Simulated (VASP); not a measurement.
Set up this calculation in VASP 6.6.1, as the native input.

| Quantity | Value |
| --- | --- |
| Task | single point |
| Functional | PBEsol |
| Potentials or basis | VASP PAW PBE potentials, release 64 (Hf_pv, O, C) |
| Cutoff | 520 eV |
| k mesh | 1 × 1 × 1 |
| Occupations | fermi-dirac, width 0.05 eV |
| Spin | no spin polarisation |
| Dipole correction | no |
| Further INCAR settings | LREAL = Auto; ALGO = Normal; EDIFF = 1e-06; NBANDS = 405 |

The structure of Hf32CO63 (a cell with a defect) lies in POSCAR:

```
Hf32CO63
1.0
   10.1920330000      0.0000000000     -0.0281220000
    0.0000000000     10.3530530000      0.0000000000
   -1.7306510000      0.0000000000     10.3982750000
Hf O C
32 63 1
Direct
    0.1384030000      0.0201810000      0.1041040000
    0.1373960000      0.0191950000      0.6046070000
    0.1367540000      0.5201500000      0.1017380000
    0.1422610000      0.5212200000      0.6103290000
    0.6397410000      0.0219050000      0.1031070000
    0.6373420000      0.0226060000      0.6024950000
    0.6393170000      0.5210050000      0.1049980000
    0.6376720000      0.5280380000      0.6028360000
    0.3618260000      0.2682120000      0.1461100000
    0.3534350000      0.2700100000      0.6438820000
    0.3625630000      0.7724340000      0.1455980000
    0.3657740000      0.7713370000      0.6514320000
    0.8612310000      0.2707330000      0.1450380000
    0.8599310000      0.2720880000      0.6442420000
    0.8616020000      0.7714710000      0.1459840000
    0.8619270000      0.7720930000      0.6477100000
    0.3585860000      0.4799100000      0.3811980000
    0.3618050000      0.4796680000      0.8974980000
    0.3626440000      0.9750630000      0.3972470000
    0.3615480000      0.9797070000      0.8963400000
    0.8639040000      0.4766740000      0.3972030000
    0.8599390000      0.4792130000      0.8948940000
    0.8605250000      0.9770130000      0.3954270000
    0.8604580000      0.9808130000      0.8954620000
    0.1386190000      0.2245080000      0.3533460000
    0.1365660000      0.2292380000      0.8539100000
    0.1382510000      0.7259310000      0.3526640000
    0.1381060000      0.7298120000      0.8567590000
    0.6393020000      0.2272560000      0.3539720000
    0.6363600000      0.2321640000      0.8508830000
    0.6393230000      0.7267440000      0.3537580000
    0.6407330000      0.7302610000      0.8565570000
    0.0348350000      0.1676170000      0.1684180000
    0.0344200000      0.1664050000      0.6705540000
    0.0344090000      0.6673740000      0.1701150000
    0.0371840000      0.6697980000      0.6715350000
    0.5380700000      0.1711970000      0.1672500000
    0.5360600000      0.1851230000      0.6562920000
    0.5375430000      0.6710100000      0.1675920000
    0.5503340000      0.6836060000      0.6701320000
    0.4633310000      0.4202150000      0.0835140000
    0.4221640000      0.4783040000      0.5887040000
    0.4639140000      0.9226620000      0.0811920000
    0.4628980000      0.9252640000      0.5833440000
    0.9625150000      0.4180720000      0.0779590000
    0.9642350000      0.4149030000      0.5766620000
    0.9643610000      0.9184870000      0.0793160000
    0.9640660000      0.9175360000      0.5786900000
    0.4624570000      0.3187960000      0.3373170000
    0.4627530000      0.3340710000      0.8240330000
    0.4639280000      0.8257320000      0.3313210000
    0.4655740000      0.8292290000      0.8376220000
    0.9653110000      0.3309610000      0.3279410000
    0.9613360000      0.3310400000      0.8282180000
    0.9656650000      0.8304170000      0.3287500000
    0.9636720000      0.8324890000      0.8305590000
    0.0357910000      0.0780370000      0.4196410000
    0.0356180000      0.0810720000      0.9198710000
    0.0405330000      0.5820240000      0.4246160000
    0.0348910000      0.5807300000      0.9200440000
    0.5387020000      0.0732040000      0.4149300000
    0.5356220000      0.0823050000      0.9153540000
    0.5449140000      0.5691010000      0.4113720000
    0.5376250000      0.5794310000      0.9194710000
    0.2216590000      0.3767320000      0.2355710000
    0.2208410000      0.3778240000      0.7420500000
    0.2238590000      0.8782510000      0.2411510000
    0.2231440000      0.8827220000      0.7438780000
    0.7241320000      0.3780670000      0.2404100000
    0.7192630000      0.3836720000      0.7366470000
    0.7235750000      0.8784900000      0.2400970000
    0.7252160000      0.8831220000      0.7412790000
    0.2761770000      0.1291360000      0.0087560000
    0.2760090000      0.1210510000      0.5098340000
    0.2758550000      0.6295840000      0.0128950000
    0.7757390000      0.1301780000      0.0082370000
    0.7771400000      0.1287600000      0.5086190000
    0.7771310000      0.6292460000      0.0105030000
    0.7768700000      0.6291620000      0.5122380000
    0.2768200000      0.1182160000      0.2593160000
    0.2777580000      0.1252360000      0.7576110000
    0.2734370000      0.6213260000      0.2562340000
    0.2749590000      0.6223490000      0.7705000000
    0.7774280000      0.1191690000      0.2585420000
    0.7722040000      0.1236800000      0.7585340000
    0.7785430000      0.6201180000      0.2607510000
    0.7797420000      0.6216740000      0.7606860000
    0.2236130000      0.3589970000      0.4882550000
    0.2237580000      0.3701860000      0.9894440000
    0.2250480000      0.8578420000      0.4934470000
    0.2244080000      0.8715470000      0.9919730000
    0.7216340000      0.3706110000      0.4905490000
    0.7216540000      0.3709500000      0.9885390000
    0.7231690000      0.8703060000      0.4910240000
    0.7243660000      0.8724470000      0.9909730000
    0.3211330000      0.5978310000      0.5356020000
```

The input as run:

INCAR

```
SYSTEM = Hf32CO63
PREC = Accurate ; ENCUT = 520
EDIFF = 1E-6 ; ISMEAR = -1
SIGMA = 0.05 ; LREAL = Auto
LASPH = .TRUE. ; NELM = 120
ALGO = Normal ; ISIF = 2
LWAVE = .FALSE. ; LCHARG = .TRUE.
GGA = PS ; LELF = .TRUE.
LVHAR = .TRUE. ; NBANDS = 405
GGA_COMPAT = .FALSE.
```

KPOINTS

```
Automatic mesh
0
G
  1 1 1
  0 0 0
```

Potentials or basis: VASP PAW PBE potentials, release 64 (Hf_pv, O, C).

Command:

```sh
$ cat potpaw_PBE.64/Hf_pv/POTCAR potpaw_PBE.64/O/POTCAR potpaw_PBE.64/C/POTCAR > POTCAR
$ mpirun -np 1 vasp_gam > vasp.out
```

It gave:

```yaml
Pressure: -2.8 GPa
Largest_force: 0.169 eV/Å
Band_gap_on_the_k_mesh: 2.10 eV
```

Caveat: the k points lie up to 0.63 Å⁻¹ apart; the PAW data sets were made with another functional, which shifts forces and pressure a little; spin-orbit coupling is left out, which moves the levels of the heavy elements.

It took 22 min on 1 thread of AMD EPYC 7R13 Processor (Zen 3), with other jobs on the host, peak memory 1 GiB.
